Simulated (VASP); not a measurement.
# CsSnBr3 (Pm-3m) in VASP: further runs, part 2 of 2

VASP 6.6.1. Earlier steps stand in the parts before.

### 3 Single point, PBEsol (41.41 Å³/atom)

This run uses another cell than the first one, of 41.41 Å³/atom.

The input, INCAR:

```
SYSTEM = CsSnBr3
PREC = Accurate
ENCUT = 500
EDIFF = 1E-6
ISMEAR = -1
SIGMA = 0.05
LREAL = .False.
LASPH = .True.
NELM = 120
ALGO = Normal
ISIF = 2
LWAVE = .False.
LCHARG = .False.
GGA = PS
NBANDS = 30
GGA_COMPAT = .False.
```

The input, KPOINTS:

```
regular mesh
0
Gamma
  5 5 5
  0 0 0
```

The input, POSCAR:

```
CsSnBr3
1.0
    5.9158434427      0.0000000000      0.0000000000
    0.0000000000      5.9158434427      0.0000000000
    0.0000000000      0.0000000000      5.9158434427
Cs Sn Br
1 1 3
Direct
    0.0000000000      0.0000000000      0.0000000000
    0.5000000000      0.5000000000      0.5000000000
    0.0000000000      0.5000000000      0.5000000000
    0.5000000000      0.5000000000      0.0000000000
    0.5000000000      0.0000000000      0.5000000000
```

Potentials or basis: VASP PAW PBE potentials, release 64 (Cs_sv, Sn_d, Br).

On the command line:

```sh
$ cat potpaw_PBE.64/Cs_sv/POTCAR potpaw_PBE.64/Sn_d/POTCAR potpaw_PBE.64/Br/POTCAR > POTCAR
$ mpirun -np 1 vasp_std > vasp.out
```

OUTCAR:

```text
SYSTEM = CsSnBr3
   PREC = Accurate
   ENCUT = 500
   EDIFF = 1E-6
   ISMEAR = -1
   LREAL = .False.
   LASPH = .True.
   NELM = 120
   ISIF = 2
   GGA = PS

 ion  position               nearest neighbor table
   1  0.000  0.000  0.000-
   2  0.500  0.500  0.500-   3 2.96   4 2.96   5 2.96   4 2.96   5 2.96   3 2.96
   3  0.000  0.500  0.500-   2 2.96   2 2.96
   4  0.500  0.500  0.000-   2 2.96   2 2.96
   5  0.500  0.000  0.500-   2 2.96   2 2.96

  LATTYP: Found a simple cubic cell.
 ALAT       =     5.9158434427

  Lattice vectors:

 A1 = (   5.9158434427,   0.0000000000,   0.0000000000)
 A2 = (   0.0000000000,   5.9158434427,   0.0000000000)
 A3 = (   0.0000000000,   0.0000000000,   5.9158434427)

Analysis of symmetry for initial positions (statically):
=====================================================================
 Subroutine PRICEL returns:
 Original cell was already a primitive cell.

 Routine SETGRP: Setting up the symmetry group for a
 simple cubic supercell.

 Subroutine GETGRP returns: Found 48 space group operations
 (whereof 48 operations were pure point group operations)
 out of a pool of 48 trial point group operations.

The static configuration has the point symmetry O_h .

Analysis of symmetry for dynamics (positions and initial velocities):
=====================================================================
 Subroutine PRICEL returns:
 Original cell was already a primitive cell.

 Routine SETGRP: Setting up the symmetry group for a
 simple cubic supercell.

 Subroutine GETGRP returns: Found 48 space group operations
 (whereof 48 operations were pure point group operations)
 out of a pool of 48 trial point group operations.

The dynamic configuration has the point symmetry O_h .

[... 105 lines left out ...]
   EFERMI_NEDOS =   21; number of points for ismear=-14 and -15
   IALGO  =     38    algorithm
   IMIX   =      4    mixing-type and parameters
     AMIX     =   0.40;   BMIX     =  1.00
     AMIX_MAG =   1.60;   BMIX_MAG =  1.00
  volume/ion in A,a.u.               =      41.41       279.43
  Fermi-wavevector in a.u.,A,eV,Ry     =   0.976958  1.846182 12.986028  0.954446
  Thomas-Fermi vector in A             =   2.107617
   LORBIT       =      0    0 simple, 1 ext, 2 COOP (PROOUT), +10 PAW based schemes
   GGA     = PS    functional components
   LHFCALC =     F    Hartree Fock is set to
   AEXX    =    0.0000 exact exchange contribution
   IVDW    =     0    specifies the selected vdW correction
   LEPSILON=     F    determine dielectric tensor
   LRPA    =     F    only Hartree local field effects (RPA)
 non-spin polarized calculation
  energy-cutoff  :      500.00
  volume of cell :      207.04
 maximum number of plane-waves:      5277
 NGX is ok and might be reduce to    48
   NGX = 21   NGY = 21   NGZ = 21

 number of electron      43.9999989 magnetization

 Free energy of the ion-electron system (eV)
  ---------------------------------------------------
  ext. energy  EPLUGINS =         0.00000000
  ---------------------------------------------------
  free energy    TOTEN  =       -16.75750979 eV

  energy without entropy =      -16.75750979  energy(sigma->0) =      -16.75750979

 E-fermi :   1.6560     XC(G=0):  -7.6678

 val. band max:        0.7265772211   @ k =   0.4000   0.4000   0.4000
 cond. band min:       2.6220197003   @ k =   0.4000   0.4000   0.4000
 fundamental gap:      1.8954424792
 Fermi energy:         1.6560282123

 k-point     1 :       0.0000    0.0000    0.0000
  band No.  band energies     occupation
      1     -20.4494      2.00000
      2     -20.3562      2.00000
      3     -20.3562      2.00000
      4     -20.3339      2.00000
      5     -20.3339      2.00000
      6     -20.3339      2.00000
[... 319 lines left out ...]
     29       6.2183      0.00000
     30       7.2503      0.00000

------------------------ aborting loop because EDIFF is reached ----------------------------------------

  FORCE on cell =-STRESS in cart. coord.  units (eV):
  Direction    XX          YY          ZZ          XY          YZ          ZX
  --------------------------------------------------------------------------------------
  -------------------------------------------------------------------------------------
  Total       -1.9945455     -1.9945455     -1.9945455     -0.0000000     -0.0000000     -0.0000000
  in kB      -15.4349248    -15.4349248    -15.4349248     -0.0000000     -0.0000000     -0.0000000
  external PRESSURE =     -15.4349248 kB  Pullay stress =       0.0000000 kB

 VOLUME and BASIS-vectors are now :
 -----------------------------------------------------------------------------
  energy-cutoff  :      500.00
  volume of cell :      207.04
      direct lattice vectors                 reciprocal lattice vectors
     5.915843443  0.000000000  0.000000000     0.169037604  0.000000000  0.000000000
     0.000000000  5.915843443  0.000000000     0.000000000  0.169037604  0.000000000
     0.000000000  0.000000000  5.915843443     0.000000000  0.000000000  0.169037604

 POSITION                                       TOTAL-FORCE (eV/Angst)
 -----------------------------------------------------------------------------------
      0.00000      0.00000      0.00000         0.000000      0.000000      0.000000
      2.95792      2.95792      2.95792         0.000000      0.000000      0.000000
      0.00000      2.95792      2.95792         0.000000      0.000000      0.000000
      2.95792      2.95792      0.00000         0.000000      0.000000      0.000000
      2.95792      0.00000      2.95792         0.000000      0.000000      0.000000
 -----------------------------------------------------------------------------------
    total drift:                                0.000000     -0.000000     -0.000000

  FREE ENERGIE OF THE ION-ELECTRON SYSTEM (eV)
  ---------------------------------------------------
  free  energy   TOTEN  =       -16.7575097877 eV

  energy  without entropy=      -16.7575097856  energy(sigma->0) =      -16.75750979
```

OSZICAR:

```text
N       E                     dE             d eps       ncg     rms          rms(c)
DAV:   1     0.369773280698E+03    0.36977E+03   -0.18282E+04   606   0.135E+03
DAV:   2     0.335993063932E+02   -0.33617E+03   -0.32057E+03   678   0.308E+02
DAV:   3    -0.153333222788E+02   -0.48933E+02   -0.48554E+02   738   0.124E+02
DAV:   4    -0.172124863926E+02   -0.18792E+01   -0.18716E+01   746   0.289E+01
DAV:   5    -0.172518924778E+02   -0.39406E-01   -0.39388E-01   726   0.424E+00    0.491E+00
DAV:   6    -0.167890201078E+02    0.46287E+00   -0.76139E-01   846   0.475E+00    0.268E+00
DAV:   7    -0.167511835377E+02    0.37837E-01   -0.30558E-01   796   0.243E+00    0.976E-01
DAV:   8    -0.167567742654E+02   -0.55907E-02   -0.37560E-02   706   0.125E+00    0.161E-01
DAV:   9    -0.167570733657E+02   -0.29910E-03   -0.28829E-03   864   0.357E-01    0.830E-02
DAV:  10    -0.167574654145E+02   -0.39205E-03   -0.72035E-04   724   0.126E-01    0.408E-02
DAV:  11    -0.167575054851E+02   -0.40071E-04   -0.15989E-04   770   0.821E-02    0.918E-03
DAV:  12    -0.167575095602E+02   -0.40752E-05   -0.21762E-05   782   0.258E-02    0.870E-03
DAV:  13    -0.167575097877E+02   -0.22748E-06   -0.10802E-06   544   0.585E-03
   1 F= -.16757510E+02 E0= -.16757510E+02  d E =-.213181E-08
```

Wall time 1.8 min (1 thread of Intel Xeon 8259CL, shared host); peak memory 0.34 GiB.

What came out:

| Property | Result |
| --- | --- |
| Free energy | -16.7575 eV |
| Pressure | -1.5 GPa |
| Band gap on the k mesh | 1.90 eV |

Caveat: the PAW data sets were made with another functional, which shifts forces and pressure a little; spin-orbit coupling is left out, which moves the levels of the heavy elements; an odd mesh through Γ misses points on the zone boundary, where band edges can lie.

### 4 Single point, PBEsol (42.20 Å³/atom)

This run uses another cell than the first one, of 42.20 Å³/atom.

The input, INCAR:

```
SYSTEM = CsSnBr3
ALGO = Normal ; EDIFF = 1E-6
ENCUT = 500 ; GGA = PS
GGA_COMPAT = .False. ; ISIF = 2
ISMEAR = -1 ; LASPH = .True.
LCHARG = .False. ; LREAL = .False.
LWAVE = .False. ; NBANDS = 30
NELM = 120 ; PREC = Accurate
SIGMA = 0.05
```

The input, KPOINTS:

```
k-points
0
Gamma
  5 5 5
  0 0 0
```

Changes to POSCAR since step 3:

```diff
@@ -2,5 +2,5 @@
 1.0
-    5.9158434427      0.0000000000      0.0000000000
-    0.0000000000      5.9158434427      0.0000000000
-    0.0000000000      0.0000000000      5.9158434427
+    5.9535249902      0.0000000000      0.0000000000
+    0.0000000000      5.9535249902      0.0000000000
+    0.0000000000      0.0000000000      5.9535249902
 Cs Sn Br
```

On the command line:

```sh
$ cat potpaw_PBE.64/Cs_sv/POTCAR potpaw_PBE.64/Sn_d/POTCAR potpaw_PBE.64/Br/POTCAR > POTCAR
$ mpirun -np 1 vasp_std > vasp.out
```

It took 1.9 min on 1 thread of Intel Xeon 8259CL, shared host; peak memory 0.35 GiB.

The run converged. Its results:

- Free energy: -16.7164 eV
- Pressure: -1.8 GPa
- Band gap on the k mesh: 1.93 eV

Levels at points of the mesh, in eV from the valence-band top:
```
           k point  band 19  band 20  band 21  band 22  band 23  band 24  band 25  band 26
(0.00, 0.00, 0.00)    -1.75    -1.65    -1.65    -1.65     3.26     4.45     4.45     5.07
```

Caveat: the PAW data sets were made with another functional, which shifts forces and pressure a little; spin-orbit coupling is left out, which moves the levels of the heavy elements; an odd mesh through Γ misses points on the zone boundary, where band edges can lie.

### 5 Overview

```csv
cell,gap on the mesh (eV),pressure (GPa)
"a = 5.878 Å, 5 atoms",1.86,-1.2
"a = 5.916 Å, 5 atoms",1.90,-1.5
"a = 5.954 Å, 5 atoms",1.93,-1.8
```

Alike in all rows: task single point; level PBEsol; potentials or basis VASP PAW PBE potentials, release 64 (Cs_sv, Sn_d, Br); no spin polarisation; k mesh 5 × 5 × 5; cutoff (eV) 500; smearing fermi-dirac 0.05 eV.

Caveats: the PAW data sets were made with another functional, which shifts forces and pressure a little; spin-orbit coupling is left out, which moves the levels of the heavy elements; an odd mesh through Γ misses points on the zone boundary, where band edges can lie.

Absolute energies hang on the potentials; compare differences alone.
